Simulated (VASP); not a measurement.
A run of VASP 6.6.1 is set up as follows.

The input INCAR:

```
SYSTEM = ZnSe
PREC = Accurate
ENCUT = 500
EDIFF = 1E-6
ISMEAR = 0
SIGMA = 0.02
LREAL = .FALSE.
LASPH = .TRUE.
NELM = 120
ALGO = Normal
ISIF = 2
LWAVE = .FALSE.
LCHARG = .FALSE.
GGA = PE
NBANDS = 16
GGA_COMPAT = .FALSE.
```

File KPOINTS:

```
regular mesh
0
G
  6 6 6
  0 0 0
```

The input POSCAR:

```
ZnSe
1.0
   -0.0141690000      2.8338000000      2.8338000000
    2.8338000000     -0.0141690000      2.8338000000
    2.8196310000      2.8196310000      0.0000000000
Zn Se
1 1
Direct
    0.0000000000      0.0000000000      0.0000000000
    0.2500000000      0.2500000000      0.2500000000
```

Potentials or basis: VASP PAW PBE potentials, release 64 (Zn, Se).

Run with:

```sh
$ cat potpaw_PBE.64/Zn/POTCAR potpaw_PBE.64/Se/POTCAR > POTCAR
$ mpirun -np 1 vasp_std > vasp.out
```

What does it give for the largest force?

0.059 eV/Å.

Predict the band gap on the k mesh.

1.27 eV, direct.

Forces in eV/Å, atoms in the order of the input:
```
Zn   0.000  0.000 -0.059
Se   0.000  0.000  0.059
```

Cost: the PBE single point behind this (2 atoms in its input) took 60 s of wall time on one MPI rank of AMD EPYC 7R13. The host was shared with other jobs.
